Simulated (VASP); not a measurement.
Set up this calculation in VASP 6.6.1, as the native input.

```
Task                   : single point
Functional             : PBEsol
Potentials or basis    : VASP PAW PBE potentials, release 64 (Mo_sv, S)
Cutoff                 : 500 eV
k mesh                 : 6 × 6 × 6
Occupations            : fermi-dirac, width 0.001 eV
Spin                   : no spin polarisation
Dipole correction      : no
Further INCAR settings : ALGO = Normal; EDIFF = 1e-06; NBANDS = 20
```

The structure of MoS2 lies in POSCAR:

```
MoS2
1.0
    1.5965300489      0.9217570535      6.0772313985
   -1.5965300489      0.9217570535      6.0772313985
    0.0000000000     -1.8435141070      6.0772313985
Mo S
1 2
Direct
    0.0000000000      0.0000000000      0.0000000000
    0.2474267338      0.2474267338      0.2474267338
    0.7525732662      0.7525732662      0.7525732662
```

The input as run:

INCAR

```
  PREC = Accurate
  ENCUT = 500
  EDIFF = 1E-6
  ISMEAR = -1
  SIGMA = 0.001
  LREAL = False
  LASPH = True
  NELM = 120
  ALGO = Normal
  ISIF = 2
  LWAVE = False
  LCHARG = False
  GGA = PS
  NBANDS = 20
  GGA_COMPAT = False
```

KPOINTS

```
regular mesh
0
Gamma
  6 6 6
```

Potentials or basis: VASP PAW PBE potentials, release 64 (Mo_sv, S).

Launch:

```sh
$ cat potpaw_PBE.64/Mo_sv/POTCAR potpaw_PBE.64/S/POTCAR > POTCAR
$ mpirun -np 1 vasp_std > vasp.out
```

It gave:

| Property | Result |
| --- | --- |
| Pressure | -2.8 GPa |
| Largest force | 0.093 eV/Å |
| Band gap on the k mesh | zero (bands 13 and 14 overlap by 0.63 eV) |

Caveat: the k points lie up to 0.38 Å⁻¹ apart, too coarse for converged energies and pressures of a metal; the PAW data sets were made with another functional, which shifts forces and pressure a little.

It took 98 s on 1 thread of Intel Xeon 8481C, on a shared host, peak memory 0.31 GiB.
